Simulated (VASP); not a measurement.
# SiW3 (Fmmm) in VASP: a series of runs

SiW3 is run at these levels: PBE; tasks: single point.

Program: VASP 6.6.1. These are calculated values, not measurements. Logs are shortened: lines on timing, memory, paths and dates and some standing lists are left out, and cuts for length are marked.

**1. The cell of the first run**

It takes space group Fmmm (No. 69, orthorhombic). Conventional cell: a = 5.208 Å, b = 7.236 Å, c = 7.493 Å, α = 90.00°, β = 90.00°, γ = 90.00°. Within 3.4 Å of Si (site symmetry mmm) lie 6 W at 2.60 Å. Within 3.4 Å of W (site symmetry 2/m) lie 4 W at 2.60 Å and 2 Si at 2.60 Å. W (site symmetry mmm) has 2 Si at 2.60 Å and 4 W at 2.60 Å within 3.4 Å.

**2. Single point, PBE (strain +0.0350 x Voigt [0, 0, 0, 1, 0, 0])**

Contents of INCAR:

```
SYSTEM = SiW3
PREC     = Accurate       ! precision mode
ENCUT    = 520            ! plane-wave cutoff, eV
EDIFF    = 1E-6           ! SCF threshold, eV
ISMEAR   = 0              ! smearing method
SIGMA    = 0.15           ! smearing width, eV
LREAL    = .False.        ! projectors in reciprocal space
LASPH    = .True.         ! aspherical terms in the spheres
NELM     = 100            ! most SCF steps
ALGO     = Fast           ! electronic algorithm
ISIF     = 2              ! what is computed and relaxed
LWAVE    = .False.        ! write WAVECAR
LCHARG   = .False.        ! write CHGCAR
GGA      = PE             ! functional
NBANDS   = 31             ! bands
```

Contents of KPOINTS:

```
regular mesh
0
Gamma
  14 14 14
  0 0 0
```

Contents of POSCAR:

```
SiW3
1.0
   -2.6037661906      2.6493320989      2.6493320989
    2.6037661906     -2.5582002823      2.5582002823
    2.6037661906      2.5582002823     -2.5582002823
Si W
1 3
Direct
    0.0000000000      0.0000000000      0.0000000000
    0.5000000000      0.5000000000      0.0000000000
    0.5000000000      0.0000000000      0.5000000000
    0.0000000000      0.5000000000      0.5000000000
```

Potentials or basis: VASP PAW PBE potentials, release 64 (Si, W_sv).

Launch:

```sh
$ cat potpaw_PBE.64/Si/POTCAR potpaw_PBE.64/W_sv/POTCAR > POTCAR
$ mpirun -np 1 vasp_std > vasp.out
```

OUTCAR:

```text
SYSTEM = SiW3
   PREC = Accurate
   ENCUT = 520
   EDIFF = 1E-6
   ISMEAR = 0
   LREAL = .False.
   LASPH = .True.
   NELM = 100
   ISIF = 2
   GGA = PE

 ion  position               nearest neighbor table
   1  0.000  0.000  0.000-   4 2.60   4 2.60   2 2.60   3 2.60   3 2.60   2 2.60
   2  0.500  0.500  0.000-   3 2.60   3 2.60   4 2.60   1 2.60   4 2.60   1 2.60
   3  0.500  0.000  0.500-   2 2.60   2 2.60   4 2.60   1 2.60   1 2.60   4 2.60
   4  0.000  0.500  0.500-   1 2.60   1 2.60   3 2.60   2 2.60   2 2.60   3 2.60

  LATTYP: Found a face centered orthorhombic cell.
 ALAT       =     5.2075323812
 B/A-ratio  =     1.3894648251
 C/A-ratio  =     1.4389622997

  Lattice vectors:

 A1 = (   0.0000000000,   5.2075323812,   0.0911318166)
 A2 = (   2.6037661906,   2.6493320989,   2.6493320989)
 A3 = (   2.6037661906,   2.5582002823,  -2.5582002823)

Analysis of symmetry for initial positions (statically):
=====================================================================
 Subroutine PRICEL returns:
 Original cell was already a primitive cell.

 Routine SETGRP: Setting up the symmetry group for a
 face centered orthorhombic supercell.

 Subroutine GETGRP returns: Found  8 space group operations
 (whereof  8 operations were pure point group operations)
 out of a pool of  8 trial point group operations.

The static configuration has the point symmetry D_2h.

Analysis of symmetry for dynamics (positions and initial velocities):
=====================================================================
 Subroutine PRICEL returns:
 Original cell was already a primitive cell.

 Routine SETGRP: Setting up the symmetry group for a
 face centered orthorhombic supercell.

 Subroutine GETGRP returns: Found  8 space group operations
 (whereof  8 operations were pure point group operations)
 out of a pool of  8 trial point group operations.

The dynamic configuration has the point symmetry D_2h.

 Subroutine INISYM returns: Found  8 space group operations
 (whereof  8 operations are pure point group operations),
 and found     1 'primitive' translations

----------------------------------------------------------------------------------------

                                     Primitive cell

  volume of cell :      70.5883

  direct lattice vectors                    reciprocal lattice vectors
    -2.603766191  2.649332099  2.649332099     0.000000000  0.188726812  0.188726812
     2.603766191 -2.558200282  2.558200282     0.192029531 -0.003361546  0.192088358
     2.603766191  2.558200282 -2.558200282     0.192029531  0.192088358 -0.003361546

[... 90 lines left out ...]
   NSW    =      0    number of steps for IOM
   IBRION =     -1    ionic relax: 0-MD 1-quasi-New 2-CG
   NFREE  =      0    steps in history (QN), initial steepest desc. (CG)
   ISIF   =      2    stress and relaxation
   ISYM   =      2    0-nonsym 1-usesym 2-fastsym
   POTIM  = 0.5000    time-step for ionic-motion
   TEBEG  =    0.0;   TEEND  =   0.0 temperature during run
   PSTRESS=    0.0 pullay stress
   NELECT =      46.0000    total number of electrons
   NUPDOWN=      -1.0000    fix difference up-down
   EMIN   =  10.00;   EMAX   =-10.00  energy-range for DOS
   EFERMI =   0.00;   METHOD = LEGACY
   ISMEAR =     0;   SIGMA  =   0.15  broadening in eV -4-tet -1-fermi 0-gaus
   EFERMI_NEDOS =   21; number of points for ismear=-14 and -15
   IALGO  =     68    algorithm
   IMIX   =      4    mixing-type and parameters
     AMIX     =   0.40;   BMIX     =  1.00
     AMIX_MAG =   1.60;   BMIX_MAG =  1.00
  volume/ion in A,a.u.               =      17.65       119.09
  Fermi-wavevector in a.u.,A,eV,Ry     =   1.419329  2.682143 27.408873  2.014495
  Thomas-Fermi vector in A             =   2.540361
   LORBIT       =      0    0 simple, 1 ext, 2 COOP (PROOUT), +10 PAW based schemes
   GGA     = PE    functional components
   LHFCALC =     F    Hartree Fock is set to
   AEXX    =    0.0000 exact exchange contribution
   IVDW    =     0    specifies the selected vdW correction
   LEPSILON=     F    determine dielectric tensor
   LRPA    =     F    only Hartree local field effects (RPA)
 non-spin polarized calculation
 RMM-DIIS sequential band-by-band and
 Gauss-broadening in eV      SIGMA  =   0.15
  energy-cutoff  :      520.00
  volume of cell :       70.59
 maximum number of plane-waves:      1921
 NGX is ok and might be reduce to    36

 number of electron      46.0000002 magnetization

 Free energy of the ion-electron system (eV)
  ---------------------------------------------------
  ext. energy  EPLUGINS =         0.00000000
  ---------------------------------------------------
  free energy    TOTEN  =       -38.93653714 eV

  energy without entropy =      -38.88103106  energy(sigma->0) =      -38.90878410

 E-fermi :   9.1009     XC(G=0): -12.2673

 val. band max:        9.1003653060   @ k =   0.4286  -0.1429   0.0714
 cond. band min:       9.1024081111   @ k =  -0.2857   0.4286   0.0000
 fundamental gap:      0.0020428051
 Fermi energy:         9.1009229273

 k-point     1 :       0.0000    0.0000    0.0000
  band No.  band energies     occupation
      1     -64.9054      2.00000
      2     -64.7452      2.00000
      3     -64.7365      2.00000
      4     -29.6800      2.00000
      5     -29.6726      2.00000
      6     -29.6610      2.00000
[... 805 lines left out ...]
     30      12.3886      0.00000
     31      13.0748      0.00000

 [... further k-points ...]

------------------------ aborting loop because EDIFF is reached ----------------------------------------

  FORCE on cell =-STRESS in cart. coord.  units (eV):
  Direction    XX          YY          ZZ          XY          YZ          ZX
  --------------------------------------------------------------------------------------
  -------------------------------------------------------------------------------------
  Total        0.1367569      0.1232288      0.1232288      0.0000000      1.4162968      0.0000000
  in kB        3.1040371      2.7969845      2.7969845      0.0000000     32.1463690      0.0000000
  external PRESSURE =       2.8993354 kB  Pullay stress =       0.0000000 kB

 VOLUME and BASIS-vectors are now :
 -----------------------------------------------------------------------------
  energy-cutoff  :      520.00
  volume of cell :       70.59
      direct lattice vectors                 reciprocal lattice vectors
    -2.603766191  2.649332099  2.649332099     0.000000000  0.188726812  0.188726812
     2.603766191 -2.558200282  2.558200282     0.192029531 -0.003361546  0.192088358
     2.603766191  2.558200282 -2.558200282     0.192029531  0.192088358 -0.003361546

 POSITION                                       TOTAL-FORCE (eV/Angst)
 -----------------------------------------------------------------------------------
      0.00000      0.00000      0.00000        -0.000000      0.000000     -0.000000
      0.00000      0.04557      2.60377         0.000000     -0.000000      0.000000
      0.00000      2.60377      0.04557        -0.000000     -0.000000      0.000000
      2.60377      0.00000      0.00000        -0.000000      0.000000     -0.000000
 -----------------------------------------------------------------------------------
    total drift:                                0.000000      0.000000     -0.000000

  FREE ENERGIE OF THE ION-ELECTRON SYSTEM (eV)
  ---------------------------------------------------
  free  energy   TOTEN  =       -38.9365371358 eV

  energy  without entropy=      -38.8810310614  energy(sigma->0) =      -38.90878410
```

OSZICAR:

```text
N       E                     dE             d eps       ncg     rms          rms(c)
DAV:   1     0.536687309749E+03    0.53669E+03   -0.26881E+04 26608   0.162E+03
DAV:   2    -0.159614437601E+02   -0.55265E+03   -0.53563E+03 28689   0.504E+02
DAV:   3    -0.402326330776E+02   -0.24271E+02   -0.22874E+02 32746   0.103E+02
DAV:   4    -0.407594241744E+02   -0.52679E+00   -0.52100E+00 29996   0.148E+01
DAV:   5    -0.407690612452E+02   -0.96371E-02   -0.96324E-02 31100   0.210E+00    0.301E+01
RMM:   6    -0.390644788669E+02    0.17046E+01   -0.40418E+00 28449   0.105E+01    0.120E+01
RMM:   7    -0.389460521923E+02    0.11843E+00   -0.17185E+00 32470   0.628E+00    0.145E+00
RMM:   8    -0.389356430238E+02    0.10409E-01   -0.17318E-01 33332   0.216E+00    0.115E+00
RMM:   9    -0.389375419793E+02   -0.18990E-02   -0.53261E-02 37294   0.108E+00    0.523E-01
RMM:  10    -0.389366575450E+02    0.88443E-03   -0.71918E-03 35733   0.534E-01    0.318E-01
RMM:  11    -0.389365010389E+02    0.15651E-03   -0.15522E-03 33973   0.275E-01    0.726E-02
RMM:  12    -0.389365737541E+02   -0.72715E-04   -0.59893E-04 33876   0.158E-01    0.120E-01
RMM:  13    -0.389365302244E+02    0.43530E-04   -0.24535E-04 32368   0.113E-01    0.159E-02
RMM:  14    -0.389365381438E+02   -0.79194E-05   -0.78328E-05 36002   0.546E-02    0.157E-02
RMM:  15    -0.389365374915E+02    0.65227E-06   -0.21186E-05 31711   0.305E-02    0.120E-02
RMM:  16    -0.389365371358E+02    0.35565E-06   -0.32838E-06 25557   0.130E-02
   1 F= -.38936537E+02 E0= -.38908784E+02  d E =-.555061E-01
```

stdout:

```text
POSCAR found type information on POSCAR SiW
 POSCAR found :  2 types and       4 ions
 scaLAPACK will be used
 LDA part: xc-table for (Slater+PW92), standard interpolation
 POSCAR, INCAR and KPOINTS ok, starting setup
 FFT: planning ... GRIDC
 FFT: planning ... GRID_SOFT
 FFT: planning ... GRID
 WAVECAR not read
 entering main loop
WARNING in EDDRMM: call to ZHEGV failed, returncode =   8  4     29
WARNING in EDDRMM: call to ZHEGV failed, returncode =   8  4     29
WARNING in EDDRMM: call to ZHEGV failed, returncode =   6  3     28
WARNING in EDDRMM: call to ZHEGV failed, returncode =   8  4     27
WARNING in EDDRMM: call to ZHEGV failed, returncode =   8  4     30
WARNING in EDDRMM: call to ZHEGV failed, returncode =   6  3     30
WARNING in EDDRMM: call to ZHEGV failed, returncode =   8  4     27
WARNING in EDDRMM: call to ZHEGV failed, returncode =   6  3     30
```

It took 19 min on 1 thread of Intel Xeon 6975P-C (Granite Rapids), shared host; peak memory 0.77 GiB.

What came out:

- Free energy: -38.9365 eV
- Pressure: 0.3 GPa
- Band gap on the k mesh: zero (bands 23 and 24 overlap by 1.72 eV)

Caveat: the cell differs from its parent crystal (strain +0.0350 x Voigt [0, 0, 0, 1, 0, 0]); spin-orbit coupling is left out, which moves the levels of the heavy elements.

**3. Single point, PBE (strain +0.0250 x Voigt [0, 0, 0, 1, 0, 0])**

Edit INCAR of step 2 so:

```diff
@@ -8,3 +8,3 @@
 LASPH    = .True.         ! aspherical terms in the spheres
-NELM     = 100            ! most SCF steps
+NELM     = 60             ! most SCF steps
 ALGO     = Fast           ! electronic algorithm
@@ -12,4 +12,6 @@
 LWAVE    = .False.        ! write WAVECAR
-LCHARG   = .False.        ! write CHGCAR
+LCHARG   = .True.         ! write CHGCAR
 GGA      = PE             ! functional
+LELF     = .True.         ! ELF
+LVHAR    = .True.       
 NBANDS   = 31             ! bands
```

Contents of KPOINTS:

```
Automatic mesh
0
Gamma
  14 14 14
  0 0 0
```

Contents of POSCAR:

```
SiW3
1.0
   -2.6037661906      2.6363132680      2.6363132680
    2.6037661906     -2.5712191132      2.5712191132
    2.6037661906      2.5712191132     -2.5712191132
Si W
1 3
Direct
    0.0000000000      0.0000000000      0.0000000000
    0.5000000000      0.5000000000      0.0000000000
    0.5000000000      0.0000000000      0.5000000000
    0.0000000000      0.5000000000      0.5000000000
```

Potentials or basis: VASP PAW PBE potentials, release 64 (Si, W_sv).

Launch:

```sh
$ cat potpaw_PBE.64/Si/POTCAR potpaw_PBE.64/W_sv/POTCAR > POTCAR
$ mpirun -np 1 vasp_std > vasp.out
```

It took 22 min on 1 thread of Intel Xeon 6975P-C (Granite Rapids), shared host; peak memory 0.77 GiB.

Results (log left out):

| Quantity | Value |
| --- | --- |
| Free energy | -38.9244 eV |
| Pressure | 0.3 GPa |
| Band gap on the k mesh | zero (bands 23 and 24 overlap by 1.73 eV) |

Stress tensor (GPa, compression positive):
```
0.32 0.00 0.00
0.00 0.31 2.31
0.00 2.31 0.31
```

Levels at points of the mesh, in eV from the Fermi level:
```csv
k point,band 20,band 21,band 22,band 23,band 24,band 25,band 26,band 27
"(0.00, 0.00, 0.00)",-0.41,-0.34,-0.27,0.41,0.42,1.90,1.96,1.96
"(0.50, 0.00, 0.00)",-1.67,-0.98,-0.57,-0.44,-0.36,-0.24,0.59,1.80
"(0.00, 0.50, 0.00)",-1.70,-1.06,-0.47,-0.42,-0.38,-0.18,0.76,1.74
"(0.00, 0.50, 0.50)",-1.74,-1.14,-0.42,-0.38,-0.36,-0.15,0.94,1.62
"(0.50, 0.50, 0.50)",-2.76,-2.75,-2.72,0.00,0.00,1.11,1.17,1.17
```

Caveat: the cell differs from its parent crystal (strain +0.0250 x Voigt [0, 0, 0, 1, 0, 0]); spin-orbit coupling is left out, which moves the levels of the heavy elements.

**4. Single point, PBE (strain +0.0150 x Voigt [0, 0, 0, 1, 0, 0])**

Contents of INCAR:

```
PREC = Accurate
ENCUT = 520
EDIFF = 1E-7
ISMEAR = 0
SIGMA = 0.15
LREAL = F
LASPH = T
NELM = 60
ALGO = Fast
ISIF = 2
LWAVE = F
LCHARG = F
GGA = PE
NBANDS = 31
```

Contents of KPOINTS:

```
regular mesh
0
Gamma
  14 14 14
```

Contents of POSCAR:

```
SiW3
1.0
   -2.6037661906      2.6232944370      2.6232944370
    2.6037661906     -2.5842379442      2.5842379442
    2.6037661906      2.5842379442     -2.5842379442
Si W
1 3
Direct
    0.0000000000      0.0000000000      0.0000000000
    0.5000000000      0.5000000000      0.0000000000
    0.5000000000      0.0000000000      0.5000000000
    0.0000000000      0.5000000000      0.5000000000
```

Launch:

```sh
$ cat potpaw_PBE.64/Si/POTCAR potpaw_PBE.64/W_sv/POTCAR > POTCAR
$ mpirun -np 1 vasp_std > vasp.out
```

Wall time 25 min (1 thread of Intel Xeon 6975P-C (Granite Rapids), shared host); peak memory 0.77 GiB.

Results (log left out):

- Free energy: -38.9162 eV
- Pressure: 0.3 GPa
- Band gap on the k mesh: zero (bands 23 and 24 overlap by 1.75 eV)

Stress tensor (GPa, compression positive):
```
0.35 0.00 0.00
0.00 0.35 1.39
0.00 1.39 0.35
```

Levels at points of the mesh, in eV from the Fermi level:
```csv
k point,band 19,band 20,band 21,band 22,band 23,band 24,band 25,band 26,band 27,band 28
"(0.00, 0.00, 0.00)",-3.80,-0.38,-0.34,-0.30,0.42,0.42,1.91,1.94,1.95,3.75
"(0.50, 0.00, 0.00)",-1.87,-1.68,-1.02,-0.53,-0.43,-0.37,-0.22,0.66,1.81,1.86
"(0.00, 0.50, 0.00)",-1.84,-1.70,-1.07,-0.47,-0.41,-0.39,-0.19,0.76,1.75,1.85
"(0.00, 0.50, 0.50)",-1.80,-1.73,-1.11,-0.41,-0.40,-0.39,-0.17,0.86,1.67,1.85
"(0.50, 0.50, 0.50)",-2.95,-2.76,-2.74,-2.73,0.01,0.01,1.12,1.15,1.15,3.55
```

Caveat: the cell differs from its parent crystal (strain +0.0150 x Voigt [0, 0, 0, 1, 0, 0]); spin-orbit coupling is left out, which moves the levels of the heavy elements.

**5. Single point, PBE (strain -0.0400 x Voigt [0, 0, 0, 1, 0, 0])**

Contents of INCAR:

```
PREC     = Accurate       # precision mode
ENCUT    = 520            # plane-wave cutoff, eV
EDIFF    = 1E-6           # SCF threshold, eV
ISMEAR   = 0              # smearing method
SIGMA    = 0.15           # smearing width, eV
LREAL    = F              # projectors in reciprocal space
LASPH    = T              # aspherical terms in the spheres
NELM     = 80             # most SCF steps
ALGO     = Fast           # electronic algorithm
ISIF     = 2              # what is computed and relaxed
LWAVE    = F              # write WAVECAR
LCHARG   = F              # write CHGCAR
GGA      = PE             # functional
NBANDS   = 31             # bands
```

KPOINTS is that of step 4.

Contents of POSCAR:

```
SiW3
1.0
   -2.6037661906      2.5516908668      2.5516908668
    2.6037661906     -2.6558415144      2.6558415144
    2.6037661906      2.6558415144     -2.6558415144
Si W
1 3
Direct
    0.0000000000      0.0000000000      0.0000000000
    0.5000000000      0.5000000000      0.0000000000
    0.5000000000      0.0000000000      0.5000000000
    0.0000000000      0.5000000000      0.5000000000
```

Launch:

```sh
$ cat potpaw_PBE.64/Si/POTCAR potpaw_PBE.64/W_sv/POTCAR > POTCAR
$ mpirun -np 1 vasp_std > vasp.out
```

It took 7.1 min on 1 thread of Intel Xeon 6975P-C (Granite Rapids), shared host; peak memory 0.77 GiB.

The run converged. Its results:

```
Free energy            : -38.9441 eV
Pressure               : 0.3 GPa
Band gap on the k mesh : zero (bands 23 and 24 overlap by 1.71 eV)
```

Stress tensor (GPa, compression positive):
```
 0.30  0.00  0.00
 0.00  0.26 -3.66
 0.00 -3.66  0.26
```

Levels at points of the mesh, in eV from the Fermi level:
```
           k point  band 20  band 21  band 22  band 23  band 24  band 25  band 26  band 27
(0.00, 0.00, 0.00)    -0.45    -0.34    -0.23     0.40     0.41     1.88     1.98     2.00
(0.50, 0.00, 0.00)    -1.74    -1.19    -0.43    -0.36    -0.29    -0.12     1.06     1.53
(0.00, 0.50, 0.00)    -1.68    -1.05    -0.48    -0.43    -0.38    -0.16     0.76     1.72
(0.00, 0.50, 0.50)    -1.64    -0.93    -0.63    -0.45    -0.34    -0.27     0.51     1.78
(0.50, 0.50, 0.50)    -2.77    -2.75    -2.71    -0.01     0.00     1.10     1.18     1.22
```

Caveat: the cell differs from its parent crystal (strain -0.0400 x Voigt [0, 0, 0, 1, 0, 0]); spin-orbit coupling is left out, which moves the levels of the heavy elements.

(Part 1 of 2 ends here.)
